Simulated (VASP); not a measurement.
Write the native input for VASP 6.6.1 that does the following.

- Task: single point
- Functional: PBE
- Potentials or basis: VASP PAW PBE potentials, release 64 (In_d, Sb)
- Cutoff: 500 eV
- k mesh: 12 × 12 × 12
- Occupations: gaussian, width 0.1 eV
- Spin: no spin polarisation
- Dipole correction: no
- Further INCAR settings: ALGO = Normal; EDIFF = 1e-06; NBANDS = 16

The structure of InSb lies in POSCAR:

```
InSb
1.0
    0.0000000000      3.3178180533      3.3178180533
    3.3178180533      0.0000000000      3.3178180533
    3.3178180533      3.3178180533      0.0000000000
In Sb
1 1
Direct
    0.0000000000      0.0000000000      0.0000000000
    0.2500000000      0.2500000000      0.2500000000
```

These files were run (other wordings do the same):

INCAR

```
SYSTEM = InSb
PREC = Accurate
ENCUT = 500
EDIFF = 1E-6
ISMEAR = 0
SIGMA = 0.1
LREAL = .FALSE.
LASPH = .TRUE.
NELM = 120
ALGO = Normal
ISIF = 2
LWAVE = .FALSE.
LCHARG = .FALSE.
GGA = PE
NBANDS = 16
GGA_COMPAT = .FALSE.
```

KPOINTS

```
regular mesh
0
G
  12 12 12
  0 0 0
```

Potentials or basis: VASP PAW PBE potentials, release 64 (In_d, Sb).

Command:

```console
$ cat potpaw_PBE.64/In_d/POTCAR potpaw_PBE.64/Sb/POTCAR > POTCAR
$ mpirun -np 1 vasp_std > vasp.out
```

It gave:

```json
{"Pressure": "0.0 GPa", "Band gap on the k mesh": "zero (filled and empty bands touch)"}
```

Caveat: semilocal functionals underestimate gaps, and a narrow one can read as zero; spin-orbit coupling is left out, which moves the levels of the heavy elements.

It took 92 s on 1 thread of Intel Xeon 8481C (shared host), peak memory 0.25 GiB.
